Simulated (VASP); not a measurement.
# CuO in VASP: further runs

The runs below take CuO through single point, with PBE, PBEsol, PBE+D3(BJ), r2SCAN.

All numbers are computed with VASP 6.6.1; they aren't measurements. Logs are shortened: lines on timing, memory, paths and dates and some standing lists are left out, and cuts for length are marked.

**1. The cell of the first run**

The typed cell holds 4 atoms: a = 2.880 Å, b = 2.880 Å, c = 5.176 Å, α = 89.81°, β = 89.81°, γ = 89.22°.

**2. Single point, PBE**

INCAR reads:

```
PREC     = Accurate       # precision mode
ENCUT    = 520            # plane-wave cutoff, eV
EDIFF    = 1E-6           # SCF threshold, eV
ISMEAR   = -1             # smearing method
SIGMA    = 0.05           # smearing width, eV
LREAL    = False          # projectors in reciprocal space
LASPH    = True           # aspherical terms in the spheres
NELM     = 60             # most SCF steps
ALGO     = Normal         # electronic algorithm
ISIF     = 2              # what is computed and relaxed
LWAVE    = False          # write WAVECAR
LCHARG   = False          # write CHGCAR
GGA      = PE             # functional
NBANDS   = 25             # bands
```

KPOINTS reads:

```
Automatic mesh
0
Gamma
  7 7 4
```

POSCAR reads:

```
CuO
1.0
    2.8795009639      0.0000000000      0.0000000000
    0.0390727580      2.8792794796      0.0000000000
    0.0174953863      0.0172449008      5.1763391994
Cu O
2 2
Direct
    0.0000000000      0.5000000000      0.0000000000
    0.5000000000      0.0000000000      0.5000000000
    0.9984239700      0.0016717800      0.7498871000
    0.0015760300      0.9983282200      0.2501129000
```

Potentials or basis: VASP PAW PBE potentials, release 64 (Cu, O).

Run with:

```console
> cat potpaw_PBE.64/Cu/POTCAR potpaw_PBE.64/O/POTCAR > POTCAR
> mpirun -np 1 vasp_std > vasp.out
```

OUTCAR:

```text
PREC = Accurate
   ENCUT = 520
   EDIFF = 1E-6
   ISMEAR = -1
   LREAL = False
   LASPH = True
   NELM = 60
   ISIF = 2
   GGA = PE

 ion  position               nearest neighbor table
   1  0.000  0.500  0.000-   3 1.94   4 1.94   3 1.94   4 1.94
   2  0.500  0.000  0.500-   3 1.94   4 1.94   4 1.94   3 1.94
   3  0.998  0.002  0.750-   2 1.94   2 1.94   1 1.94   1 1.94
   4  0.002  0.998  0.250-   2 1.94   2 1.94   1 1.94   1 1.94

  LATTYP: Found a base centered monoclinic cell.
 ALAT       =    11.1169163425
 B/A-ratio  =     0.3638182808
 C/A-ratio  =     0.4656324948
 COS(beta)  =    -0.9295148209

  Lattice vectors:

 A1 = (   2.8620055776,  -0.0172449008,  -5.1763391994)
 A2 = (   0.0215773717,   2.8620345788,  -5.1763391994)
 A3 = (   0.0174953863,   0.0172449008,   5.1763391994)

Analysis of symmetry for initial positions (statically):
=====================================================================
 Subroutine PRICEL returns:
 Original cell was already a primitive cell.

 Routine SETGRP: Setting up the symmetry group for a
 base centered monoclinic supercell.

 Subroutine GETGRP returns: Found  2 space group operations
 (whereof  2 operations were pure point group operations)
 out of a pool of  4 trial point group operations.

The static configuration has the point symmetry S_2 .

Analysis of symmetry for dynamics (positions and initial velocities):
=====================================================================
 Subroutine PRICEL returns:
 Original cell was already a primitive cell.

 Routine SETGRP: Setting up the symmetry group for a
 base centered monoclinic supercell.

 Subroutine GETGRP returns: Found  2 space group operations
 (whereof  2 operations were pure point group operations)
 out of a pool of  4 trial point group operations.

The dynamic configuration has the point symmetry S_2 .

 Subroutine INISYM returns: Found  2 space group operations
 (whereof  2 operations are pure point group operations),
 and found     1 'primitive' translations

----------------------------------------------------------------------------------------

                                     Primitive cell

  volume of cell :      42.9164

  direct lattice vectors                    reciprocal lattice vectors
     2.879500964  0.000000000  0.000000000     0.347282398 -0.004712735 -0.001158071
     0.039072758  2.879279480  0.000000000     0.000000000  0.347309112 -0.001157055
     0.017495386  0.017244901  5.176339199     0.000000000  0.000000000  0.193186722

  length of vectors
     2.879500964  2.879544582  5.176397491     0.347316304  0.347311040  0.193186722

  position of ions in fractional coordinates (direct lattice)
     1.000000000  0.500000000  0.000000000
     0.500000000  0.000000000  0.500000000
     0.998423970  0.001671780  0.749887100
     0.001576030  0.998328220  0.250112900

  ion indices of the primitive-cell ions
   primitive index   ion index
                 1           1
                 2           2
                 3           3
                 4           4

----------------------------------------------------------------------------------------

 KPOINTS: Automatic mesh

Automatic generation of k-mesh.
 Grid dimensions read from file:
 generate k-points for:    7    7    4

 Generating k-lattice:

  Cartesian coordinates                     Fractional coordinates (reciprocal lattice)
     0.049611771 -0.000673248 -0.000165439     0.142857143 -0.000000000 -0.000000000
     0.000000000  0.049615587 -0.000165294     0.000000000  0.142857143  0.000000000
     0.000000000  0.000000000  0.048296680     0.000000000  0.000000000  0.250000000

  Length of vectors
     0.049616615  0.049615863  0.048296680

  Shift w.r.t. Gamma in fractional coordinates (k-lattice)
     0.000000000  0.000000000  0.000000000

 Subroutine IBZKPT returns following result:
 ===========================================

 Found     99 irreducible k-points:

 Following reciprocal coordinates:
            Coordinates               Weight
  0.000000  0.000000  0.000000      1.000000
  0.142857 -0.000000  0.000000      2.000000
  0.000000 -0.142857  0.000000      2.000000
  0.285714  0.000000  0.000000      2.000000
  0.000000 -0.285714  0.000000      2.000000
  0.428571  0.000000  0.000000      2.000000
[... 16 lines left out ...]
 -0.285714  0.285714 -0.000000      2.000000
  0.428571  0.428571 -0.000000      2.000000
 [... further k-points ...]
   k-points           NKPTS =     99   k-points in BZ     NKDIM =     99   number of bands    NBANDS=     25
   number of dos      NEDOS =    301   number of ions     NIONS =      4
   total plane-waves  NPLWV =  23040
   dimension x,y,z NGX =    24 NGY =   24 NGZ =   40
   dimension x,y,z NGXF=    48 NGYF=   48 NGZF=   80
   ions per type =               2   2
   NGX,Y,Z   is equivalent  to a cutoff of  13.86, 13.86, 12.85 a.u.
   NGXF,Y,Z  is equivalent  to a cutoff of  27.71, 27.71, 25.69 a.u.
[... 66 lines left out ...]
  band No.  band energies     occupation
      1     -14.7406      2.00000
      2     -13.4367      2.00000
      3      -3.0990      2.00000
      4      -0.2786      2.00000
      5      -0.2509      2.00000
      6       1.3968      2.00000
[... 17 lines left out ...]
     24      20.1147      0.00000
     25      20.3770      0.00000

 k-point     2 :       0.1429   -0.0000    0.0000
  band No.  band energies     occupation
      1     -14.6264      2.00000
      2     -13.3992      2.00000
      3      -2.9044      2.00000
      4      -0.3936      2.00000
      5      -0.2048      2.00000
      6       0.4808      2.00000
[... 17 lines left out ...]
     24      20.4321      0.00000
     25      20.5716      0.00000

 k-point     3 :       0.0000   -0.1429    0.0000
  band No.  band energies     occupation
      1     -14.6266      2.00000
      2     -13.3990      2.00000
      3      -2.9047      2.00000
      4      -0.3877      2.00000
      5      -0.2119      2.00000
      6       0.4818      2.00000
[... 17 lines left out ...]
     24      20.4269      0.00000
     25      20.5040      0.00000

 k-point     4 :       0.2857    0.0000    0.0000
  band No.  band energies     occupation
      1     -14.3543      2.00000
      2     -13.3134      2.00000
      3      -2.4328      2.00000
      4      -0.9576      2.00000
      5      -0.5618      2.00000
      6      -0.0755      2.00000
[... 17 lines left out ...]
     24      19.9516      0.00000
     25      20.7731      0.00000

 k-point     5 :       0.0000   -0.2857    0.0000
  band No.  band energies     occupation
      1     -14.3547      2.00000
      2     -13.3129      2.00000
      3      -2.4340      2.00000
      4      -0.9557      2.00000
      5      -0.5581      2.00000
      6      -0.0833      2.00000
[... 17 lines left out ...]
     24      19.9499      0.00000
     25      20.7721      0.00000

 k-point     6 :       0.4286    0.0000    0.0000
  band No.  band energies     occupation
      1     -14.1179      2.00000
      2     -13.2432      2.00000
      3      -2.0225      2.00000
      4      -1.8835      2.00000
      5      -0.5629      2.00000
      6       0.0341      2.00000
[... 17 lines left out ...]
     24      18.3309      0.00000
     25      20.5345      0.00000
[... 393 lines left out ...]
 k-point    21 :      -0.4286    0.2857   -0.0000
  band No.  band energies     occupation
      1     -13.7711      2.00000
      2     -13.1520      2.00000
      3      -1.6093      2.00000
      4      -1.2713      2.00000
      5      -0.6299      2.00000
      6      -0.3823      2.00000
[... 17 lines left out ...]
     24      17.6202      0.00000
     25      19.3051      0.00000

 k-point    22 :      -0.2857    0.4286   -0.0000
  band No.  band energies     occupation
      1     -13.7714      2.00000
      2     -13.1517      2.00000
      3      -1.6079      2.00000
      4      -1.2722      2.00000
      5      -0.6302      2.00000
      6      -0.3845      2.00000
[... 17 lines left out ...]
     24      17.6178      0.00000
     25      19.3075      0.00000

 k-point    23 :      -0.2857    0.2857   -0.0000
  band No.  band energies     occupation
      1     -13.9901      2.00000
      2     -13.2093      2.00000
      3      -1.7383      2.00000
      4      -0.8491      2.00000
      5      -0.6300      2.00000
      6      -0.4807      2.00000
[... 17 lines left out ...]
     24      17.1259      0.00000
     25      20.4351      0.00000

 k-point    24 :       0.4286    0.4286   -0.0000
  band No.  band energies     occupation
      1     -13.5635      2.00000
      2     -13.1017      2.00000
      3      -1.4910      2.00000
      4      -1.4012      2.00000
      5      -0.7606      2.00000
      6      -0.2919      2.00000
[... 17 lines left out ...]
     24      16.3095      0.00000
     25      17.5821      0.00000

 [... further k-points ...]

------------------------ aborting loop because EDIFF is reached ----------------------------------------

  FORCE on cell =-STRESS in cart. coord.  units (eV):
  Direction    XX          YY          ZZ          XY          YZ          ZX
  --------------------------------------------------------------------------------------
  -------------------------------------------------------------------------------------
  Total        1.8813592      1.8674088      1.5330187     -0.0077403      0.0043070      0.0003097
  in kB       70.2357975     69.7149948     57.2313842     -0.2889651      0.1607893      0.0115628
  external PRESSURE =      65.7273922 kB  Pullay stress =       0.0000000 kB

 VOLUME and BASIS-vectors are now :
 -----------------------------------------------------------------------------
  energy-cutoff  :      520.00
  volume of cell :       42.92
      direct lattice vectors                 reciprocal lattice vectors
     2.879500964  0.000000000  0.000000000     0.347282398 -0.004712735 -0.001158071
     0.039072758  2.879279480  0.000000000     0.000000000  0.347309112 -0.001157055
     0.017495386  0.017244901  5.176339199     0.000000000  0.000000000  0.193186722

 POSITION                                       TOTAL-FORCE (eV/Angst)
 -----------------------------------------------------------------------------------
      0.01954      1.43964      0.00000         0.000000     -0.000000      0.000000
      1.44850      0.00862      2.58817         0.000000     -0.000000      0.000000
      2.88815      0.01775      3.88167         0.003786     -0.005436      0.010741
      0.04792      2.87878      1.29467        -0.003786      0.005436     -0.010741
 -----------------------------------------------------------------------------------
    total drift:                                0.000000     -0.000000     -0.000000

  FREE ENERGIE OF THE ION-ELECTRON SYSTEM (eV)
  ---------------------------------------------------
  free  energy   TOTEN  =       -19.7016183414 eV

  energy  without entropy=      -19.6884248846  energy(sigma->0) =      -19.69502161
```

Run time: 40 s. Hardware: 1 thread of Intel Xeon 6975P-C (Granite Rapids), shared host; peak memory 0.22 GiB.

What came out:

```
Free energy            : -19.7016 eV
Pressure               : 6.6 GPa
Largest force          : 0.013 eV/Å
Band gap on the k mesh : zero (bands 17 and 18 overlap by 1.12 eV)
```

Forces in eV/Å, atoms in the order of the input:
```
Cu   0.000  0.000  0.000
Cu   0.000  0.000  0.000
O    0.004 -0.005  0.011
O   -0.004  0.005 -0.011
```

Levels at points of the mesh, in eV from the Fermi level:
```tsv
k point	band 15	band 16	band 17	band 18	band 19	band 20
(0.00, 0.00, 0.00)	-2.37	-2.07	0.65	0.68	1.49	6.20
(0.00, 0.00, 0.50)	-1.58	-1.58	0.08	0.09	3.58	3.59
```

Caveat: the cell stands under pressure; semilocal functionals often make such compounds metallic where correlation or magnetic order opens a gap, which also shifts bond lengths.

**3. Single point, PBEsol**

This run uses another cell than the first one, of 10.67 Å³/atom.

INCAR reads:

```
SYSTEM = CuO
PREC = Accurate ; ENCUT = 520
EDIFF = 1E-7 ; ISMEAR = -1
SIGMA = 0.05 ; LREAL = .FALSE.
LASPH = .TRUE. ; NELM = 80
ALGO = Normal ; ISIF = 2
LWAVE = .FALSE. ; LCHARG = .FALSE.
GGA = PS ; NBANDS = 25
```

KPOINTS reads:

```
Automatic mesh
0
G
  9 9 5
  0 0 0
```

POSCAR reads:

```
CuO
1.0
    2.8952908887     -0.0158463370     -0.0037878241
    0.0234418978      2.8952219869     -0.0037550279
    0.0106872343      0.0105870456      5.0895488577
Cu O
2 2
Direct
    0.0000000000      0.5000000000      0.0000000000
    0.5000000000      0.0000000000      0.5000000000
    0.9996994281      0.0003047897      0.7500002338
    0.0003005719      0.9996952103      0.2499997662
```

Potentials or basis: VASP PAW PBE potentials, release 64 (Cu, O).

Run with:

```console
> cat potpaw_PBE.64/Cu/POTCAR potpaw_PBE.64/O/POTCAR > POTCAR
> mpirun -np 1 vasp_std > vasp.out
```

Wall time 44 s (1 thread of Intel Xeon 6975P-C (Granite Rapids), shared host); peak memory 0.23 GiB.

It converged, with:

- Free energy: -21.4848 eV
- Pressure: 0.8 GPa
- Band gap on the k mesh: zero (bands 17 and 18 overlap by 0.99 eV)

Stress tensor (GPa, compression positive):
```
 0.62 -0.02 -0.01
-0.02  0.62 -0.01
-0.01 -0.01  1.04
```

Levels at points of the mesh, in eV from the Fermi level:
```tsv
k point	band 15	band 16	band 17	band 18	band 19	band 20
(0.00, 0.00, 0.00)	-2.37	-1.97	0.72	0.73	1.48	6.03
```

Caveat: the PAW data sets were made with another functional, which shifts forces and pressure a little; semilocal functionals often make such compounds metallic where correlation or magnetic order opens a gap, which also shifts bond lengths.

**4. Single point, PBE+D3(BJ)**

This run uses another cell than the first one, of 10.90 Å³/atom.

INCAR reads:

```
SYSTEM = CuO
PREC     = Accurate       ! precision mode
ENCUT    = 520            ! plane-wave cutoff, eV
EDIFF    = 1E-7           ! SCF threshold, eV
ISMEAR   = -1             ! smearing method
SIGMA    = 0.05           ! smearing width, eV
LREAL    = .FALSE.        ! projectors in reciprocal space
LASPH    = .TRUE.         ! aspherical terms in the spheres
NELM     = 60             ! most SCF steps
ALGO     = Normal         ! electronic algorithm
ISIF     = 2              ! what is computed and relaxed
LWAVE    = .FALSE.        ! write WAVECAR
LCHARG   = .FALSE.        ! write CHGCAR
GGA      = PE             ! functional
IVDW     = 12             ! dispersion correction
NBANDS   = 25             ! bands
```

KPOINTS is that of step 3.

POSCAR reads:

```
CuO
1.0
    2.9118149932     -0.0159350525     -0.0039939204
    0.0235774093      2.9117044174     -0.0039745222
    0.0104166115      0.0102956553      5.1406705113
Cu O
2 2
Direct
    0.0000000000      0.5000000000      0.0000000000
    0.5000000000      0.0000000000      0.5000000000
    0.9997869659      0.0001979148      0.7499970267
    0.0002130341      0.9998020852      0.2500029733
```

Run with:

```console
> cat potpaw_PBE.64/Cu/POTCAR potpaw_PBE.64/O/POTCAR > POTCAR
> mpirun -np 1 vasp_std > vasp.out
```

It took 84 s on 1 thread of Intel Xeon 6975P-C (Granite Rapids), shared host; peak memory 0.3 GiB.

It converged, with:

| Quantity | Value |
| --- | --- |
| Free energy | -20.7708 eV |
| Pressure | 0.8 GPa |
| Band gap on the k mesh | zero (bands 17 and 18 overlap by 0.95 eV) |
| Dispersion energy per atom | -0.263 eV |

Stress tensor (GPa, compression positive):
```
 0.62 -0.01 -0.01
-0.01  0.62 -0.01
-0.01 -0.01  1.09
```

Levels at points of the mesh, in eV from the Fermi level:
| k point | band 15 | band 16 | band 17 | band 18 | band 19 | band 20 |
| --- | --- | --- | --- | --- | --- | --- |
| (0.00, 0.00, 0.00) | -2.32 | -1.96 | 0.69 | 0.70 | 1.48 | 6.16 |

Caveat: semilocal functionals often make such compounds metallic where correlation or magnetic order opens a gap, which also shifts bond lengths. With open d or f shells a metallic result of PBE can be an artefact of self-interaction; +U or a hybrid may open a gap.

**5. Single point, r2SCAN**

POSCAR reads:

```
CuO
1.0
    2.8795009639      0.0000000000      0.0000000000
    0.0390727580      2.8792794796      0.0000000000
    0.0174953863      0.0172449008      5.1763391994
Cu O
2 2
Direct
    0.0000000000      0.5000000000      0.0000000000
    0.5000000000      0.0000000000      0.5000000000
    0.9984239700      0.0016717800      0.7498871000
    0.0015760300      0.9983282200      0.2501129000
```

INCAR.step1 reads:

```
SYSTEM = CuO
PREC = Accurate
ENCUT = 520
ISMEAR = -1
SIGMA = 0.05
LREAL = .FALSE.
LASPH = .TRUE.
NELM = 60
NBANDS = 25
GGA = PE
ALGO = Normal
EDIFF = 1E-4
LWAVE = .TRUE.
LCHARG = .FALSE.
```

INCAR.step2 reads:

```
SYSTEM = CuO
PREC = Accurate
ENCUT = 520
EDIFF = 1E-6
ISMEAR = -1
SIGMA = 0.05
LREAL = .FALSE.
LASPH = .TRUE.
NELM = 60
ALGO = Normal
ISIF = 2
LWAVE = .FALSE.
LCHARG = .FALSE.
METAGGA = R2SCAN
LMIXTAU = .TRUE.
NBANDS = 25
ISTART = 1
```

KPOINTS is that of step 4.

Run with:

```console
> cat potpaw_PBE.64/Cu/POTCAR potpaw_PBE.64/O/POTCAR > POTCAR
> cp INCAR.step1 INCAR
> mpirun -np 1 vasp_std > vasp.out
> cp INCAR.step2 INCAR
> mpirun -np 1 vasp_std > vasp.out
```

It took 4.4 min on 1 thread of Intel Xeon 6975P-C (Granite Rapids), shared host; peak memory 0.3 GiB.

It converged, with:

```
Free energy            : -36.4760 eV
Pressure               : 0.2 GPa
Largest force          : 0.011 eV/Å
Band gap on the k mesh : zero (bands 17 and 18 overlap by 0.94 eV)
```

Forces in eV/Å, atoms in the order of the input:
```
Cu   0.000  0.000  0.000
Cu   0.000  0.000  0.000
O    0.003 -0.005  0.010
O   -0.003  0.005 -0.010
```

Stress tensor (GPa, compression positive):
```
 0.94 -0.04 -0.01
-0.04  0.90  0.01
-0.01  0.01 -1.26
```

Levels at points of the mesh, in eV from the Fermi level:
```tsv
k point	band 13	band 14	band 15	band 16	band 17	band 18	band 19	band 20	band 21	band 22
(0.00, 0.00, 0.00)	-2.64	-2.63	-2.55	-2.26	0.67	0.70	1.79	6.67	7.82	14.24
```

Caveat: the PAW data sets were made with another functional, which shifts forces and pressure a little; semilocal functionals often make such compounds metallic where correlation or magnetic order opens a gap, which also shifts bond lengths.

**6. Summary**

```tsv
level	cell	k mesh	gap on the mesh (eV)	pressure (GPa)	largest force (eV/Å)
PBE	a = 2.880, b = 2.880, c = 5.176 Å, angles 89.8, 89.8, 89.2°, 4 atoms, atomic positions A	7 × 7 × 4	none	6.6	0.01
PBEsol	a = 2.895, b = 2.895, c = 5.090 Å, angles 90.0, 90.0, 89.8°, 4 atoms, atomic positions B	9 × 9 × 5	none	0.8	-
PBE+D3(BJ)	a = 2.912, b = 2.912, c = 5.141 Å, angles 90.0, 90.0, 89.8°, 4 atoms, atomic positions B	9 × 9 × 5	none	0.8	-
r2SCAN	a = 2.880, b = 2.880, c = 5.176 Å, angles 89.8, 89.8, 89.2°, 4 atoms, atomic positions A	9 × 9 × 5	none	0.2	0.01
```

Alike in all rows: task single point; potentials or basis VASP PAW PBE potentials, release 64 (Cu, O); no spin polarisation; cutoff (eV) 520; smearing fermi-dirac 0.05 eV.

Caveats: semilocal functionals often make such compounds metallic where correlation or magnetic order opens a gap, which also shifts bond lengths; the PAW data sets were made with another functional, which shifts forces and pressure a little (at least some runs); the cell stands under pressure (at least some runs).

Absolute energies hang on the potentials; compare differences alone.
